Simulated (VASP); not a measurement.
Wanted: the native input for a VASP 6.6.1 run.

| Item | Value |
| --- | --- |
| Task | single point |
| Functional | PBE |
| Potentials or basis | VASP PAW PBE potentials, release 64 (Cr_pv) |
| Cutoff | 520 eV |
| k mesh | 24 × 24 × 24 |
| Occupations | gaussian, width 0.15 eV |
| Spin | no spin polarisation |
| Dipole correction | no |
| Further INCAR settings | ALGO = Fast; EDIFF = 1e-06; NBANDS = 12 |

The structure of Cr lies in POSCAR:

```
Cr
1.0
   -1.5573060000      1.5573060000      1.4419500000
    1.5573060000     -1.5573060000      1.4419500000
    1.5573060000      1.5573060000     -1.4419500000
Cr
1
Direct
    0.0000000000      0.0000000000      0.0000000000
```

This cell differs from its parent crystal: strain +0.080 along x and y, +0.000 along z.

One way to write it, as run:

INCAR

```
PREC = Accurate ; ENCUT = 520
EDIFF = 1E-6 ; ISMEAR = 0
SIGMA = 0.15 ; LREAL = F
LASPH = T ; NELM = 60
ALGO = Fast ; ISIF = 2
LWAVE = F ; LCHARG = F
GGA = PE ; NBANDS = 12
```

KPOINTS

```
regular mesh
0
Gamma
  24 24 24
```

Potentials or basis: VASP PAW PBE potentials, release 64 (Cr_pv).

Run with:

```console
$ cat potpaw_PBE.64/Cr_pv/POTCAR > POTCAR
$ mpirun -np 1 vasp_std > vasp.out
```

It gave:

| Item | Value |
| --- | --- |
| Pressure | -32.1 GPa |
| Band gap on the k mesh | zero (band 6 reaches 10.29 eV, above the bottom of band 7 at 7.85 eV) |

Caveat: the cell differs from its parent crystal (strain +0.080 along x and y, +0.000 along z); the run has no spin polarisation.

Wall time 65 s on 1 thread of Intel(R) Xeon(R) Platinum 8559C (Emerald Rapids), on a shared host, peak memory 0.27 GiB.
